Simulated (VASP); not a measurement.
Runs of VASP 6.6.1 on Si. Symmetry: Fd-3m, No. 227, cubic system. Conventional cell: a = 5.445 Å, b = 5.445 Å, c = 5.445 Å, α = 90.00°, β = 90.00°, γ = 90.00°. Si (site symmetry -43m) has 4 Si at 2.36 Å within 3.1 Å. 

```tsv
level	k mesh	cutoff (eV)	smearing	grid for exact exchange (PRECFOCK)	share of exact exchange	gap on the mesh (eV)	pressure (GPa)
r2SCAN	10 × 10 × 10	550	fermi-dirac 0.01 eV	-	-	0.79	-0.3
r2SCAN	10 × 10 × 10	550	fermi-dirac 0.03 eV	-	-	0.79	-0.3
r2SCAN	10 × 10 × 10	550	fermi-dirac 0.2 eV	-	-	0.80	-0.3
r2SCAN	10 × 10 × 10	550	fermi-dirac 1 eV	-	-	0.85	1.9
r2SCAN	9 × 9 × 9	550	fermi-dirac 0.05 eV	-	-	0.80	-0.3
r2SCANh	5 × 5 × 5	520	fermi-dirac 0.1 eV	Normal	0.1	(a)	-0.6
```

Alike in all rows: task single point; potentials or basis VASP PAW PBE potentials, release 64 (Si); no spin polarisation; cell as given.

Fill in the values left out.

(a) 1.25.

Caveats: the PAW data sets were made with another functional, which shifts forces and pressure a little; an odd mesh through Γ misses points on the zone boundary, where band edges can lie (at least some runs); so wide a smearing shifts energies and pressures (at least some runs).

Wall times with 2 atoms in the input: r2SCAN single point (5 runs), 73 s to 1.8 min each on one MPI rank of Intel Xeon 8481C; r2SCANh single point, 7.1 min on one MPI rank of Intel Xeon (Emerald Rapids). Launch command: `mpirun -np 1 vasp_std > vasp.out`. This isn't a like-for-like benchmark. The hosts were shared with other jobs, which can slow a run.
